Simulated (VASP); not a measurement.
The system is Al3Cl.

```
Al Cl
1.0
     4.16000    0.00000    0.00000
     0.00000    4.16000    0.00000
     0.00000    0.00000    4.16000
Al Cl
3 1
Cartesian
  0.0000 2.0800 2.0800
  2.0800 0.0000 2.0800
  2.0800 2.0800 0.0000
  0.0000 0.0000 0.0000
```

* Program: VASP 6.6.1
* Task: relaxation of cell and atoms
* Functional: PBE
* Potentials or basis: VASP PAW PBE potentials, release 64 (Al, Cl)
* Cutoff: 500 eV
* k mesh: 5 × 5 × 5
* Occupations: gaussian, width 0.2 eV
* Spin: no spin polarisation

At the start: pressure 6.8 GPa; volume 18.00 Å³/atom.

Q: How do energy, volume and symmetry change on relaxing?

A: Over 3 steps the energy falls by 46.7 meV/atom and the volume is 20.54 Å³/atom (+14.2 %); space group Pm-3m (No. 221, to 0.1 Å) before and after.

The path:
| step | energy change (eV) | largest force (eV/Å) | pressure (GPa) | volume (Å³) |
| --- | --- | --- | --- | --- |
| 1 | 0.0000 | 0.0000 | 6.79 | 71.99 |
| 2 | -0.1824 | 0.0000 | 0.87 | 80.23 |
| 3 | -0.1869 | 0.0000 | -0.11 | 82.18 |

Final structure:
```yaml
crystal:
  lattice:
    - [4.34762, 0.00000, 0.00000]
    - [0.00000, 4.34762, 0.00000]
    - [0.00000, 0.00000, 4.34762]
  atoms:
    - { symbol: Al, position: [0.00000, 0.50000, 0.50000] }
    - { symbol: Al, position: [0.50000, 0.00000, 0.50000] }
    - { symbol: Al, position: [0.50000, 0.50000, 0.00000] }
    - { symbol: Cl, position: [0.00000, 0.00000, 0.00000] }
```

The PBE cell relaxation behind this (4 atoms in its input) took 19 s (wall time) on one MPI rank of Intel Xeon 8481C. The command was `mpirun -np 1 vasp_std > vasp.out`. The host was shared with other jobs.
